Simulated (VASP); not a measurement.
Wanted: the native input for a VASP 6.6.1 run.

- Task: single point
- Functional: PBE
- Potentials or basis: VASP PAW PBE potentials, release 64 (Ti_sv, Ge_d)
- Cutoff: 500 eV
- k mesh: 6 × 6 × 6
- Occupations: gaussian, width 0.1 eV
- Spin: no spin polarisation
- Dipole correction: no
- Further INCAR settings: ALGO = Normal; EDIFF = 1e-06; NBANDS = 103

The structure of Ti4Ge3 lies in POSCAR:

```
Ti4Ge3
1.0
   -3.8639747689      3.8639747689      3.8639747689
    3.8639747689     -3.8639747689      3.8639747689
    3.8639747689      3.8639747689     -3.8639747689
Ti Ge
8 6
Direct
    0.5000000000      0.0000000000      0.8544333102
    0.0000000000      0.8544333102      0.5000000000
    0.8544333102      0.5000000000      0.0000000000
    0.3544333102      0.5000000000      0.0000000000
    0.1455666898      0.1455666898      0.1455666898
    0.0000000000      0.3544333102      0.5000000000
    0.5000000000      0.0000000000      0.3544333102
    0.6455666898      0.6455666898      0.6455666898
    0.6250000000      0.3750000000      0.2500000000
    0.3750000000      0.2500000000      0.6250000000
    0.1250000000      0.7500000000      0.8750000000
    0.7500000000      0.8750000000      0.1250000000
    0.8750000000      0.1250000000      0.7500000000
    0.2500000000      0.6250000000      0.3750000000
```

These files were run (other wordings do the same):

INCAR

```
SYSTEM = Ti4Ge3
PREC = Accurate
ENCUT = 500
EDIFF = 1E-6
ISMEAR = 0
SIGMA = 0.1
LREAL = .FALSE.
LASPH = .TRUE.
NELM = 120
ALGO = Normal
ISIF = 2
LWAVE = .FALSE.
LCHARG = .FALSE.
GGA = PE
NBANDS = 103
GGA_COMPAT = .FALSE.
```

KPOINTS

```
regular mesh
0
G
  6 6 6
  0 0 0
```

Potentials or basis: VASP PAW PBE potentials, release 64 (Ti_sv, Ge_d).

The run is started by

```bash
$ cat potpaw_PBE.64/Ti_sv/POTCAR potpaw_PBE.64/Ge_d/POTCAR > POTCAR
$ mpirun -np 1 vasp_std > vasp.out
```

Results of the run:

```yaml
Pressure: 0.0 GPa
Largest_force: 0.004 eV/Å
Band_gap_on_the_k_mesh: zero (bands 90 and 91 overlap by 0.78 eV)
```

Run time: 9.9 min on 1 thread of Oxide Virtual Turin-like Processor, with other jobs on the host, peak memory 0.46 GiB.
